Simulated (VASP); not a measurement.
Input of a VASP 6.6.1 run:

Contents of INCAR:

```
SYSTEM = Mn
ALGO = Normal ; EDIFF = 1E-6
ENCUT = 520 ; GGA = PE
ISIF = 2 ; ISMEAR = -1
LASPH = .TRUE. ; LCHARG = .TRUE.
LELF = .TRUE. ; LREAL = .FALSE.
LVHAR = .TRUE. ; LWAVE = .FALSE.
NBANDS = 26 ; NELM = 80
PREC = Accurate ; SIGMA = 0.1
```

KPOINTS

```
k-points
0
G
  12 12 17
  0 0 0
```

POSCAR

```
Mn
1.0
    3.9575973508      0.0000000000      0.0000000000
   -1.9787986754      3.4273798438      0.0000000000
    0.0000000000      0.0000000000      2.4822228561
Mn
3
Direct
    0.0000000000      0.0000000000      0.0000000000
    0.3333333333      0.6666666667      0.5000000000
    0.6666666667      0.3333333333      0.5000000000
```

Potentials or basis: VASP PAW PBE potentials, release 64 (Mn_pv).

The run is started by

```sh
$ cat potpaw_PBE.64/Mn_pv/POTCAR > POTCAR
$ mpirun -np 1 vasp_std > vasp.out
```

(1) Estimate the pressure.

Results:

(1) -9.8 GPa.

Caveat: the run has no spin polarisation.

Timing: the PBE single point behind this (3 atoms in its input) took 78 s on one MPI rank of Intel Xeon 6975P-C (Granite Rapids). The host was shared with other jobs.
